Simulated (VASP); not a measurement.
# PtSe2 (P-3m1) in VASP: notebook, part 2 of 2

VASP 6.6.1.

## Step 3: Single point, PBEsol+D3(BJ) (18.68 Å³/atom, c/a of the conventional cell at fixed volume 1.2713)

File INCAR:

```
PREC     = Accurate       # precision mode
ENCUT    = 500            # plane-wave cutoff, eV
EDIFF    = 1E-6           # SCF threshold, eV
ISMEAR   = 0              # smearing method
SIGMA    = 0.15           # smearing width, eV
LREAL    = False          # projectors in reciprocal space
LASPH    = True           # aspherical terms in the spheres
NELM     = 120            # most SCF steps
ALGO     = Normal         # electronic algorithm
ISIF     = 2              # what is computed and relaxed
LWAVE    = False          # write WAVECAR
LCHARG   = False          # write CHGCAR
GGA      = PS             # functional
IVDW     = 12             # dispersion correction
NBANDS   = 18             # bands
GGA_COMPAT= False
```

File KPOINTS:

```
regular mesh
0
Gamma
  12 12 8
```

File POSCAR:

```
PtSe2
1.0
    3.7061859315      0.0000000000      0.0000000000
   -1.8530929658      3.2096511679      0.0000000000
    0.0000000000      0.0000000000      4.7116741748
Pt Se
1 2
Direct
    0.0000000000      0.0000000000      0.0000000000
    0.3333333333      0.6666666667      0.2721511594
    0.6666666667      0.3333333333      0.7278488406
```

Potentials or basis: VASP PAW PBE potentials, release 64 (Pt, Se).

Started as:

```sh
$ cat potpaw_PBE.64/Pt/POTCAR potpaw_PBE.64/Se/POTCAR > POTCAR
$ mpirun -np 1 vasp_std > vasp.out
```

OUTCAR:

```text
PREC = Accurate
   ENCUT = 500
   EDIFF = 1E-6
   ISMEAR = 0
   LREAL = False
   LASPH = True
   NELM = 120
   ISIF = 2
   GGA = PS
   IVDW = 12
 IVDW          = 12

 ion  position               nearest neighbor table
   1  0.000  0.000  0.000-   2 2.49   3 2.49   3 2.49   2 2.49   3 2.49   2 2.49
   2  0.333  0.667  0.272-   1 2.49   1 2.49   1 2.49
   3  0.667  0.333  0.728-   1 2.49   1 2.49   1 2.49

  LATTYP: Found a hexagonal cell.
 ALAT       =     3.7061859315
 C/A-ratio  =     1.2713000000

  Lattice vectors:

 A1 = (   3.7061859315,   0.0000000000,   0.0000000000)
 A2 = (  -1.8530929658,   3.2096511679,   0.0000000000)
 A3 = (   0.0000000000,   0.0000000000,   4.7116741748)

Analysis of symmetry for initial positions (statically):
=====================================================================
 Subroutine PRICEL returns:
 Original cell was already a primitive cell.

 Routine SETGRP: Setting up the symmetry group for a
 hexagonal supercell.

 Subroutine GETGRP returns: Found 12 space group operations
 (whereof 12 operations were pure point group operations)
 out of a pool of 24 trial point group operations.

[... 165 lines left out ...]

 val. band max:        7.3358567492   @ k =   0.3333   0.3333   0.0000
 cond. band min:       7.3766525914   @ k =   0.0000   0.2500   0.2500
 fundamental gap:      0.0407958422
 Fermi energy:         7.3580094292

 k-point     1 :       0.0000    0.0000    0.0000
  band No.  band energies     occupation
      1      -8.7926      2.00000
      2      -5.2649      2.00000
      3      -0.2456      2.00000
      4       0.8367      2.00000
      5       0.8367      2.00000
      6       3.3689      2.00000
[... 481 lines left out ...]
      5       1.4045      2.00000
      6       2.6152      2.00000
[... 10 lines left out ...]
     17      16.0600      0.00000
     18      16.0700      0.00000

 [... further k-points ...]

------------------------ aborting loop because EDIFF is reached ----------------------------------------

 Edisp (eV)   -1.39290

 E8    (eV) :    -0.9064

  FORCE on cell =-STRESS in cart. coord.  units (eV):
  Direction    XX          YY          ZZ          XY          YZ          ZX
  --------------------------------------------------------------------------------------
  -------------------------------------------------------------------------------------
  Total       0.59474     0.59474    -0.13206    -0.00000    -0.00000     0.00000
  in kB      17.00107    17.00107    -3.77517    -0.00000    -0.00000     0.00000
  external pressure =       10.08 kB  Pullay stress =        0.00 kB

 VOLUME and BASIS-vectors are now :
 -----------------------------------------------------------------------------
  energy-cutoff  :      500.00
  volume of cell :       56.05
      direct lattice vectors                 reciprocal lattice vectors
     3.706185931  0.000000000  0.000000000     0.269819167  0.155780169  0.000000000
    -1.853092966  3.209651168  0.000000000     0.000000000  0.311560337  0.000000000
     0.000000000  0.000000000  4.711674175     0.000000000  0.000000000  0.212238785

 POSITION                                       TOTAL-FORCE (eV/Angst)
 -----------------------------------------------------------------------------------
      0.00000      0.00000      0.00000         0.000000      0.000000     -0.000000
     -0.00000      2.13977      1.28229        -0.000000      0.000000      0.011679
      1.85309      1.06988      3.42939         0.000000     -0.000000     -0.011679
 -----------------------------------------------------------------------------------
    total drift:                               -0.000000     -0.000000     -0.000000

  FREE ENERGIE OF THE ION-ELECTRON SYSTEM (eV)
  ---------------------------------------------------
  free  energy   TOTEN  =       -17.2550755434 eV

  energy  without entropy=      -17.2457930710  energy(sigma->0) =      -17.25043431
```

OSZICAR:

```text
N       E                     dE             d eps       ncg     rms          rms(c)
DAV:   1     0.105186320454E+03    0.10519E+03   -0.99616E+03  4804   0.105E+03
DAV:   2    -0.117673457843E+02   -0.11695E+03   -0.11306E+03  5772   0.211E+02
DAV:   3    -0.166169131752E+02   -0.48496E+01   -0.48035E+01  5652   0.423E+01
DAV:   4    -0.166516921706E+02   -0.34779E-01   -0.34763E-01  5818   0.390E+00
DAV:   5    -0.166519864423E+02   -0.29427E-03   -0.29426E-03  5648   0.356E-01    0.135E+01
DAV:   6    -0.160837215398E+02    0.56826E+00   -0.41478E+00  4868   0.181E+01    0.815E+00
DAV:   7    -0.158895569253E+02    0.19416E+00   -0.76262E-01  4800   0.863E+00    0.409E+00
DAV:   8    -0.158643770178E+02    0.25180E-01   -0.50781E-02  5196   0.163E+00    0.797E-01
DAV:   9    -0.158621512947E+02    0.22257E-02   -0.56908E-03  5178   0.695E-01    0.184E-01
DAV:  10    -0.158621753627E+02   -0.24068E-04   -0.89614E-04  5346   0.198E-01    0.388E-02
DAV:  11    -0.158621704056E+02    0.49571E-05   -0.54006E-05  5688   0.609E-02    0.234E-02
DAV:  12    -0.158621706132E+02   -0.20758E-06   -0.32318E-06  5414   0.126E-02
   1 F= -.17255076E+02 E0= -.17250434E+02  d E =-.928247E-02
```

Run time: 53 s. Hardware: 1 thread of Intel Xeon (Emerald Rapids), shared host; peak memory 0.27 GiB.

What came out:

```
Free energy                : -17.2551 eV
Pressure                   : 1.0 GPa
Largest force              : 0.012 eV/Å
Band gap on the k mesh     : zero (bands 11 and 12 overlap by 0.99 eV)
Dispersion energy per atom : -0.464 eV
```

Forces in eV/Å, atoms in the order of the input:
```
Pt   0.000  0.000  0.000
Se   0.000  0.000  0.012
Se   0.000  0.000 -0.012
```

Levels at points of the mesh, in eV from the Fermi level:
```tsv
k point	band 7	band 8	band 9	band 10	band 11	band 12	band 13	band 14	band 15	band 16
(0.00, 0.00, 0.00)	-3.99	-2.62	-1.00	-1.00	0.94	0.97	0.97	3.08	4.39	7.23
(0.50, 0.00, 0.00)	-3.98	-3.82	-3.44	-3.38	-3.03	0.47	2.75	5.27	6.12	6.87
(0.00, 0.00, 0.50)	-4.06	-3.11	-1.87	-1.87	-1.70	2.52	2.52	4.96	6.54	6.54
(0.50, 0.00, 0.50)	-3.55	-3.47	-3.19	-2.60	-1.13	0.47	1.65	4.74	5.20	7.64
```

Caveat: the cell differs from its parent crystal (c/a of the conventional cell at fixed volume 1.2713); the PAW data sets were made with another functional, which shifts forces and pressure a little; spin-orbit coupling is left out, which moves the levels of the heavy elements.

## Step 4: Single point, PBEsol+D3(BJ)

File INCAR:

```
ALGO = Normal
EDIFF = 1E-6
ENCUT = 500
GGA = PS
GGA_COMPAT = False
ISIF = 2
ISMEAR = 0
IVDW = 12
LASPH = True
LCHARG = True
LELF = True
LREAL = False
LVHAR = True
LWAVE = False
NBANDS = 18
NELM = 120
PREC = Accurate
SIGMA = 0.15
```

File KPOINTS:

```
k-points
0
Gamma
  12 12 8
```

File POSCAR:

```
PtSe2
1.0
    3.8442346898      0.0000000000      0.0000000000
   -1.9221173449      3.3292048995      0.0000000000
    0.0000000000      0.0000000000      4.3793521586
Pt Se
1 2
Direct
    0.0000000000      0.0000000000      0.0000000000
    0.3333333333      0.6666666667      0.3369505729
    0.6666666667      0.3333333333      0.6630494271
```

Started as:

```sh
$ cat potpaw_PBE.64/Pt/POTCAR potpaw_PBE.64/Se/POTCAR > POTCAR
$ mpirun -np 1 vasp_std > vasp.out
```

Wall time 1.7 min (1 thread of Intel Xeon 8481C, shared host); peak memory 0.27 GiB.

The run converged. Its results:

- Free energy: -16.1902 eV
- Pressure: -7.7 GPa
- Largest force: 3.387 eV/Å
- Band gap on the k mesh: zero (bands 11 and 12 overlap by 0.81 eV)
- Dispersion energy per atom: -0.464 eV

Forces on the atoms (eV/Å):
```
Pt   0.000  0.000  0.000
Se   0.000  0.000 -3.387
Se   0.000  0.000  3.387
```

Stress tensor (GPa, compression positive):
```
-8.81  0.00  0.00
 0.00 -8.81  0.00
 0.00  0.00 -5.51
```

Levels at points of the mesh, in eV from the Fermi level:
```tsv
k point	band 7	band 8	band 9	band 10	band 11	band 12	band 13	band 14	band 15	band 16
(0.00, 0.00, 0.00)	-2.64	-2.00	-0.70	-0.56	-0.56	-0.50	-0.50	3.71	5.58	7.57
(0.50, 0.00, 0.00)	-3.69	-3.05	-2.13	-1.97	-1.27	0.39	3.41	5.59	6.69	6.81
(0.00, 0.00, 0.50)	-3.05	-2.81	-2.81	-2.14	-2.07	2.53	2.53	5.34	6.50	6.90
(0.50, 0.00, 0.50)	-2.42	-2.16	-1.90	-1.15	-0.66	-0.60	1.86	5.93	6.39	8.57
```

Caveat: the cell differs from its parent crystal (atoms shifted along a free coordinate, c/a of the conventional cell at fixed volume 1.1392); the cell stands under tension; the PAW data sets were made with another functional, which shifts forces and pressure a little; spin-orbit coupling is left out, which moves the levels of the heavy elements.

## Step 5: Single point, PBEsol+D3(BJ)

File INCAR:

```
PREC = Accurate ; ENCUT = 500
EDIFF = 1E-6 ; ISMEAR = 0
SIGMA = 0.15 ; LREAL = F
LASPH = T ; NELM = 120
ALGO = Normal ; ISIF = 2
LWAVE = F ; LCHARG = T
GGA = PS ; IVDW = 12
LELF = T ; LVHAR = T
NBANDS = 18 ; GGA_COMPAT = F
```

File KPOINTS:

```
Automatic mesh
0
Gamma
  12 12 8
```

File POSCAR:

```
PtSe2
1.0
    3.7727397208      0.0000000000      0.0000000000
   -1.8863698604      3.2672884401      0.0000000000
    0.0000000000      0.0000000000      4.5469059115
Pt Se
1 2
Direct
    0.0000000000      0.0000000000      0.0000000000
    0.3333333333      0.6666666667      0.2937509639
    0.6666666667      0.3333333333      0.7062490361
```

Started as:

```sh
$ cat potpaw_PBE.64/Pt/POTCAR potpaw_PBE.64/Se/POTCAR > POTCAR
$ mpirun -np 1 vasp_std > vasp.out
```

It used 92 s of CPU time on 1 thread of Intel Xeon 8481C, on a shared host.

It converged, with:

```
Free energy                : -17.1303 eV
Pressure                   : -5.2 GPa
Largest force              : 1.229 eV/Å
Band gap on the k mesh     : zero (bands 11 and 12 overlap by 0.46 eV)
Dispersion energy per atom : -0.464 eV
```

Forces on the atoms (eV/Å):
```
Pt   0.000  0.000  0.000
Se   0.000  0.000 -1.229
Se   0.000  0.000  1.229
```

Stress tensor (GPa, compression positive):
```
-5.91  0.00  0.00
 0.00 -5.91  0.00
 0.00  0.00 -3.86
```

Levels at points of the mesh, in eV from the Fermi level:
```
           k point  band 9  band 10  band 11  band 12  band 13  band 14
(0.00, 0.00, 0.00)   -0.80    -0.80     0.41     0.41     0.72     3.61
(0.50, 0.00, 0.00)   -2.96    -2.92    -2.76     0.39     2.95     5.71
(0.00, 0.00, 0.50)   -2.17    -2.17    -1.84     2.53     2.53     5.19
(0.50, 0.00, 0.50)   -2.74    -1.97    -0.95     0.02     1.66     5.23
```

Caveat: the cell differs from its parent crystal (atoms shifted along a free coordinate, c/a of the conventional cell at fixed volume 1.2052); the cell stands under tension; the PAW data sets were made with another functional, which shifts forces and pressure a little; spin-orbit coupling is left out, which moves the levels of the heavy elements.

## Step 6: Summary

| cell | gap on the mesh (eV) | pressure (GPa) | largest force (eV/Å) |
| --- | --- | --- | --- |
| a = 3.706, b = 3.706, c = 4.712 Å, angles 90.0, 90.0, 120.0°, 3 atoms, atomic positions A | none | -7.0 | 3.39 |
| a = 3.706, b = 3.706, c = 4.712 Å, angles 90.0, 90.0, 120.0°, 3 atoms, atomic positions B | none | 1.0 | 0.01 |
| a = 3.844, b = 3.844, c = 4.379 Å, angles 90.0, 90.0, 120.0°, 3 atoms, atomic positions A | none | -7.7 | 3.39 |
| a = 3.773, b = 3.773, c = 4.547 Å, angles 90.0, 90.0, 120.0°, 3 atoms, atomic positions C | none | -5.2 | 1.23 |

Alike in all rows: task single point; level PBEsol+D3(BJ); potentials or basis VASP PAW PBE potentials, release 64 (Pt, Se); no spin polarisation; k mesh 12 × 12 × 8; cutoff (eV) 500; smearing gaussian 0.15 eV.

Caveats: the PAW data sets were made with another functional, which shifts forces and pressure a little; spin-orbit coupling is left out, which moves the levels of the heavy elements; the cell stands under tension (at least some runs).

Absolute energies hang on the potentials; compare differences alone.

The gap in the log of VASP goes by the Fermi energy; the results here count the filled bands.